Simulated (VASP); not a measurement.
# PbO in VASP: single point with PBE+D3(BJ)

Aim: the single point of PbO with PBE+D3(BJ).

Program: VASP 6.6.1. These are calculated values, not measurements. Logs are shortened: lines on timing, memory, paths and dates and some standing lists are left out, and cuts for length are marked.

## (1) The cell of the first run

The cell holds a slab with vacuum, 16 atoms: a = 4.034 Å, b = 6.419 Å, c = 26.806 Å, α = 90.00°, β = 90.00°, γ = 90.00°.

## (2) Single point, PBE+D3(BJ)

INCAR

```
SYSTEM = PbO
PREC = Accurate
ENCUT = 520
EDIFF = 1E-7
ISMEAR = 0
SIGMA = 0.05
LREAL = Auto
LASPH = .True.
NELM = 80
ALGO = Normal
ISIF = 2
LWAVE = .False.
LCHARG = .False.
LDIPOL = .True.
IDIPOL = 3
DIPOL = 0.5 0.5 0.486
GGA = PE
IVDW = 12
NBANDS = 94
```

KPOINTS

```
Automatic mesh
0
Gamma
  7 4 1
  0 0 0
```

POSCAR

```
PbO
1.0
    4.0342385414      0.0000000000      0.0000000000
    0.0000000000      6.4191599925      0.0000000000
    0.0000000000      0.0000000000     26.8057848433
Pb O
8 8
Direct
    0.0000000000      0.0329717310      0.2820621431
    0.5000000000      0.5097477791      0.2942521133
    0.0000000000      0.4403281647      0.4099576603
    0.5000000000      0.9289252407      0.4062796522
    0.0000000000      0.8576920151      0.5252888811
    0.5000000000      0.3424156150      0.5227437882
    0.0000000000      0.1917264621      0.6335278731
    0.5000000000      0.6743324037      0.6524347984
    0.0000000000      0.3444212649      0.3181907829
    0.5000000000      0.5637867312      0.3752720938
    0.0000000000      0.7786817718      0.4299314625
    0.5000000000      0.9988707355      0.4880855669
    0.0000000000      0.2000032975      0.5476518638
    0.5000000000      0.3929505852      0.6075234496
    0.0000000000      0.6078390461      0.6792172554
    0.5000000000      0.9342031129      0.6049104238
```

Potentials or basis: VASP PAW PBE potentials, release 64 (Pb_d, O).

Command:

```
$ cat potpaw_PBE.64/Pb_d/POTCAR potpaw_PBE.64/O/POTCAR > POTCAR
$ mpirun -np 1 vasp_std > vasp.out
```

OUTCAR:

```text
SYSTEM = PbO
   PREC = Accurate
   ENCUT = 520
   EDIFF = 1E-7
   ISMEAR = 0
   LREAL = Auto
   LASPH = .True.
   NELM = 80
   ISIF = 2
   GGA = PE
   IVDW = 12
 IVDW          = 12

 ion  position               nearest neighbor table
   1  0.000  0.033  0.282-   9 2.22   2 3.68   2 3.68   2 3.93   2 3.93   4 3.95   4 3.95
   2  0.500  0.510  0.294-  10 2.20   9 2.37   9 2.37   1 3.68   1 3.68   3 3.73   3 3.73   1 3.93
                             1 3.93   4 4.03
   3  0.000  0.440  0.410-  11 2.24  10 2.36  10 2.36   9 2.54   6 3.69   6 3.69   2 3.73   2 3.73
                             4 3.73   4 3.73   4 3.85   4 3.85   5 4.09
   4  0.500  0.929  0.406-  12 2.24  11 2.32  11 2.32  10 2.49   3 3.73   3 3.73   5 3.80   5 3.80
                             3 3.85   3 3.85   1 3.95   1 3.95   2 4.03   6 4.10
   5  0.000  0.858  0.525-  13 2.28  12 2.43  12 2.43  11 2.61  16 2.98  16 2.98   7 3.61   6 3.71
                             6 3.71   4 3.80   4 3.80   6 3.87   6 3.87   3 4.09   8 4.13   8 4.13
   6  0.500  0.342  0.523-  14 2.30  13 2.31  13 2.31  12 2.39   3 3.69   3 3.69   5 3.71   5 3.71
                             7 3.72   7 3.72   5 3.87   5 3.87   8 4.08   4 4.10
   7  0.000  0.192  0.634-  13 2.30  14 2.49  14 2.49  16 2.72  16 2.72  15 2.94   5 3.61   6 3.72
                             6 3.72   8 3.73   8 3.73   8 3.92   8 3.92
   8  0.500  0.674  0.652-  16 2.10  14 2.17  15 2.18  15 2.18   7 3.73   7 3.73   7 3.92   7 3.92
                             6 4.08   5 4.13   5 4.13
   9  0.000  0.344  0.318-   1 2.22   2 2.37   2 2.37   3 2.54
  10  0.500  0.564  0.375-   2 2.20   3 2.36   3 2.36   4 2.49
  11  0.000  0.779  0.430-   3 2.24   4 2.32   4 2.32   5 2.61
  12  0.500  0.999  0.488-   4 2.24   6 2.39   5 2.43   5 2.43
  13  0.000  0.200  0.548-   5 2.28   7 2.30   6 2.31   6 2.31
  14  0.500  0.393  0.608-   8 2.17   6 2.30   7 2.49   7 2.49
  15  0.000  0.608  0.679-   8 2.18   8 2.18   7 2.94
  16  0.500  0.934  0.605-   8 2.10   7 2.72   7 2.72   5 2.98   5 2.98

  LATTYP: Found a simple orthorhombic cell.
 ALAT       =     4.0342385414
 B/A-ratio  =     1.5911701618
 C/A-ratio  =     6.6445711051

  Lattice vectors:

 A1 = (   4.0342385414,   0.0000000000,   0.0000000000)
 A2 = (   0.0000000000,   6.4191599925,   0.0000000000)
 A3 = (   0.0000000000,   0.0000000000,  26.8057848433)

Analysis of symmetry for initial positions (statically):
=====================================================================
 Subroutine PRICEL returns:
 Original cell was already a primitive cell.

 Routine SETGRP: Setting up the symmetry group for a
 simple orthorhombic supercell.

 Subroutine GETGRP returns: Found  2 space group operations
[... 147 lines left out ...]
   ISMEAR =     0;   SIGMA  =   0.05  broadening in eV -4-tet -1-fermi 0-gaus
   EFERMI_NEDOS =   21; number of points for ismear=-14 and -15
   IALGO  =     38    algorithm
   IMIX   =      4    mixing-type and parameters
     AMIX     =   0.40;   BMIX     =  1.00
     AMIX_MAG =   1.60;   BMIX_MAG =  1.00
  volume/ion in A,a.u.               =      43.39       292.78
  Fermi-wavevector in a.u.,A,eV,Ry     =   1.003750  1.896812 13.708050  1.007513
  Thomas-Fermi vector in A             =   2.136321
   LORBIT       =      0    0 simple, 1 ext, 2 COOP (PROOUT), +10 PAW based schemes
   GGA     = PE    functional components
   LHFCALC =     F    Hartree Fock is set to
   AEXX    =    0.0000 exact exchange contribution
   IVDW    =    12    specifies the selected vdW correction
   LEPSILON=     F    determine dielectric tensor
   LRPA    =     F    only Hartree local field effects (RPA)
 non-spin polarized calculation
 Gauss-broadening in eV      SIGMA  =   0.05
  energy-cutoff  :      520.00
  volume of cell :      694.17
 maximum number of plane-waves:     18788
 NGX is ok and might be reduce to    30
   NGX = 15   NGY = 23   NGZ = 99

 dipolmoment           0.000000      0.000000     -0.044954 electrons x Angstroem

 number of electron     159.9999997 magnetization

 dipolmoment           0.000000      0.000000      0.254546 electrons x Angstroem

 Free energy of the ion-electron system (eV)
  ---------------------------------------------------
  ext. energy  EPLUGINS =         0.00000000
  ---------------------------------------------------
  free energy    TOTEN  =       -82.14975925 eV

  energy without entropy =      -82.14193737  energy(sigma->0) =      -82.14584831

 E-fermi :   0.1629     XC(G=0):  -5.0884

 val. band max:        0.1454888603   @ k =   0.1429   0.2500   0.0000
 cond. band min:       0.1737004664   @ k =   0.2857   0.0000   0.0000
 fundamental gap:      0.0282116061
 Fermi energy:         0.1629032729

 k-point     1 :       0.0000    0.0000    0.0000
  band No.  band energies     occupation
      1     -18.8314      2.00000
      2     -18.5328      2.00000
      3     -18.2078      2.00000
      4     -18.0794      2.00000
      5     -17.8819      2.00000
      6     -17.7543      2.00000
[... 1129 lines left out ...]
     91       4.4006      0.00000
     92       4.6870      0.00000
 [bands above 92 left out]

------------------------ aborting loop because EDIFF is reached ----------------------------------------

 vacuum level on the upper side and lower side of the slab       (xc-potential included)         0.866        -0.879

 Edisp (eV)   -3.11061

 E8    (eV) :    -1.4549

  FORCE on cell =-STRESS in cart. coord.  units (eV):
  Direction    XX          YY          ZZ          XY          YZ          ZX
  --------------------------------------------------------------------------------------
  -------------------------------------------------------------------------------------
  Total      -5.88818    -0.15663     0.05210     0.00000     0.04625     0.00000
  in kB     -13.59012    -0.36150     0.12025     0.00000     0.10675     0.00000
  external pressure =       -4.61 kB  Pullay stress =        0.00 kB

 VOLUME and BASIS-vectors are now :
 -----------------------------------------------------------------------------
  energy-cutoff  :      520.00
  volume of cell :      694.17
      direct lattice vectors                 reciprocal lattice vectors
     4.034238541  0.000000000  0.000000000     0.247878253  0.000000000  0.000000000
     0.000000000  6.419159993  0.000000000     0.000000000  0.155783623  0.000000000
     0.000000000  0.000000000 26.805784843     0.000000000  0.000000000  0.037305380

 POSITION                                       TOTAL-FORCE (eV/Angst)
 -----------------------------------------------------------------------------------
      0.00000      0.21165      7.56090         0.000000     -0.023151     -0.007823
      2.01712      3.27215      7.88766         0.000000      0.003317     -0.037915
      0.00000      2.82654     10.98924         0.000000     -0.036703      0.019036
      2.01712      5.96292     10.89064         0.000000      0.013751     -0.021154
      0.00000      5.50566     14.08078         0.000000     -0.031342      0.018753
      2.01712      2.19802     14.01256         0.000000      0.018906     -0.023104
[... 8 lines left out ...]
      0.00000      3.90182     18.20695         0.000000     -0.007756      0.012390
      2.01712      5.99680     16.21510         0.000000      0.040852     -0.027682
 -----------------------------------------------------------------------------------
    total drift:                                0.000000     -0.010345     -0.004878

  FREE ENERGIE OF THE ION-ELECTRON SYSTEM (eV)
  ---------------------------------------------------
  free  energy   TOTEN  =       -85.2603683511 eV

  energy  without entropy=      -85.2525464677  energy(sigma->0) =      -85.25645741

 vacuum level on the upper side and lower side of the slab         5.304         3.495
```

OSZICAR:

```text
N       E                     dE             d eps       ncg     rms          rms(c)
DAV:   1     0.202783040869E+04    0.20278E+04   -0.73375E+04  2328   0.162E+03
DAV:   2     0.264319165318E+03   -0.17635E+04   -0.16936E+04  2478   0.460E+02
DAV:   3    -0.775570151549E+02   -0.34188E+03   -0.33294E+03  3008   0.238E+02
[... 31 lines left out ...]
DAV:  35    -0.821497570184E+02   -0.28657E-05   -0.10993E-07  1606   0.236E-03    0.154E-03
DAV:  36    -0.821497586815E+02   -0.16632E-05   -0.11972E-07  1540   0.196E-03    0.508E-04
DAV:  37    -0.821497590618E+02   -0.38024E-06   -0.76288E-08  1626   0.156E-03    0.184E-04
DAV:  38    -0.821497591749E+02   -0.11310E-06   -0.45391E-08  1536   0.113E-03    0.235E-04
DAV:  39    -0.821497592538E+02   -0.78930E-07   -0.20574E-08  1522   0.802E-04
   1 F= -.85260368E+02 E0= -.85256457E+02  d E =-.782188E-02
```

Wall time 25 min (1 thread of AMD EPYC 9R45 (Zen 5), shared host); peak memory 0.85 GiB.

Results:

```
Free energy                : -85.2604 eV
Largest force              : 0.049 eV/Å
Band gap on the k mesh     : zero (bands 80 and 81 overlap by 0.38 eV)
Dispersion energy per atom : -0.194 eV
```

Forces in eV/Å, atoms in the order of the input:
```
Pb   0.000 -0.023 -0.008
Pb   0.000  0.003 -0.038
Pb   0.000 -0.037  0.019
Pb   0.000  0.014 -0.021
Pb   0.000 -0.031  0.019
Pb   0.000  0.019 -0.023
Pb   0.000 -0.006  0.027
Pb   0.000 -0.005  0.031
O    0.000  0.009  0.005
O    0.000  0.009  0.008
O    0.000  0.012  0.003
O    0.000  0.005  0.005
O    0.000  0.010 -0.004
O    0.000 -0.012 -0.006
O    0.000 -0.008  0.012
O    0.000  0.041 -0.028
```

Caveat: spin-orbit coupling is left out, which moves the levels of the heavy elements.
